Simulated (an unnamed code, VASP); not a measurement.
# Two plane-wave programs on TaSi2

POSCAR

```
TaSi2
1.0
    4.5409691634      0.0000000000      0.0000000000
   -2.2704845817      3.9325946533      0.0000000000
    0.0000000000      0.0000000000      6.8824931650
Ta Si
3 6
Direct
    0.5000000000      0.0000000000      0.0000000000
    0.5000000000      0.5000000000      0.6666666667
    0.0000000000      0.5000000000      0.3333333333
    0.1582725695      0.3165451391      0.0000000000
    0.8417274305      0.1582725695      0.6666666667
    0.6834548609      0.8417274305      0.3333333333
    0.8417274305      0.6834548609      0.0000000000
    0.1582725695      0.8417274305      0.6666666667
    0.3165451391      0.1582725695      0.3333333333
```

Contents of INCAR.step1:

```
ALGO = Normal
EDIFF = 1E-5
ENCUT = 550
GGA = PE
GGA_COMPAT = F
ISMEAR = 0
LASPH = T
LCHARG = F
LREAL = F
LWAVE = T
NBANDS = 38
NELM = 120
PREC = Accurate
SIGMA = 0.15
```

Contents of INCAR.step2:

```
ALGO = Normal
EDIFF = 1E-6
ENCUT = 550
GGA_COMPAT = F
ISIF = 2
ISMEAR = 0
ISTART = 1
LASPH = T
LCHARG = F
LMIXTAU = T
LREAL = F
LWAVE = F
METAGGA = R2SCAN
NBANDS = 38
NELM = 120
PREC = Accurate
SIGMA = 0.15
```

KPOINTS

```
k-points
0
Gamma
  12 12 6
```

Input for the unnamed code:

```yaml
crystal:
  lattice:
    - [4.5409691634, 0.0, 0.0]
    - [-2.2704845817, 3.9325946533, 0.0]
    - [0.0, 0.0, 6.882493165]
  atoms:
    - { symbol: Ta, position: [0.5, 0.0, 0.0] }
    - { symbol: Ta, position: [0.5, 0.5, 0.6666666667] }
    - { symbol: Ta, position: [0.0, 0.5, 0.3333333333] }
    - { symbol: Si, position: [0.1582725695, 0.3165451391, 0.0] }
    - { symbol: Si, position: [0.8417274305, 0.1582725695, 0.6666666667] }
    - { symbol: Si, position: [0.6834548609, 0.8417274305, 0.3333333333] }
    - { symbol: Si, position: [0.8417274305, 0.6834548609, 0.0] }
    - { symbol: Si, position: [0.1582725695, 0.8417274305, 0.6666666667] }
    - { symbol: Si, position: [0.3165451391, 0.1582725695, 0.3333333333] }
basis:
  ecutwfc: 500
kpoints:
  mp_grid: { grid: [12, 12, 6] }
hamiltonian:
  xc: r2scan
scf:
  occupations: { method: gaussian, width: 0.15 }
output:
  forces: true
  stress: true
  eigenvalues: true
```

Change from the starting cell: strain -0.050 along x and y, +0.050 along z, atoms carried along.

Alike in both runs: task single point; functional r2SCAN; k mesh 12 × 12 × 6; occupations gaussian, width 0.15 eV; no spin polarisation.

```csv
,VASP,unnamed code
version,VASP 6.6.1,unnamed code
potentials or method,"VASP PAW PBE potentials, release 64 (Ta_pv, Si)","scalar-relativistic, plane waves, PAW"
plane-wave cutoff (eV),550,500
valence electrons in the cell,57,63
```

VASP gave:

- gap on the k mesh at the Fermi level (eV): none
- pressure (GPa): 12.4
- traceless stress, the component that is largest in VASP (GPa): -23.03
- rms of the force components (eV/Å): 0.218

Question: Estimate the unnamed code's values.

Answer: gap on the k mesh at the Fermi level (eV): none; pressure (GPa): 12.0; traceless stress, the component that is largest in VASP (GPa): -23.08; rms of the force components (eV/Å): 0.222.

VASP's potentials were made for PBE, not for r2SCAN. Atom by atom the forces differ by 0.004 eV/Å (rms over components). A gap of «none» marks a metal or a gap that the smearing closes. With one functional, cell and mesh, what is left measures potentials, basis and numerics. VASP's potentials hold 57 valence electrons a cell and the unnamed code's 63, so a difference there can come from the potentials and not from the codes.

Neither program's run includes spin-orbit coupling.

Run times:

|  | unnamed code | VASP |
| --- | --- | --- |
| wall time | 29 s | not given |
| run on | 2 threads | 1 core |
| processor | Intel Xeon Platinum 8259CL (Skylake/Cascade Lake) | virtual AMD Turin |
| launch command | `dft run input.yaml --threads 2 --pin off --max-ram 5120MiB --backend cpu --events-out ev --progress --plain --runs-dir out` | `mpirun -np 1 vasp_std > vasp.out` |

Each time is that of a single run on a shared host, so it is rough. A time includes anything else that the run computed. The unnamed code was a development build.
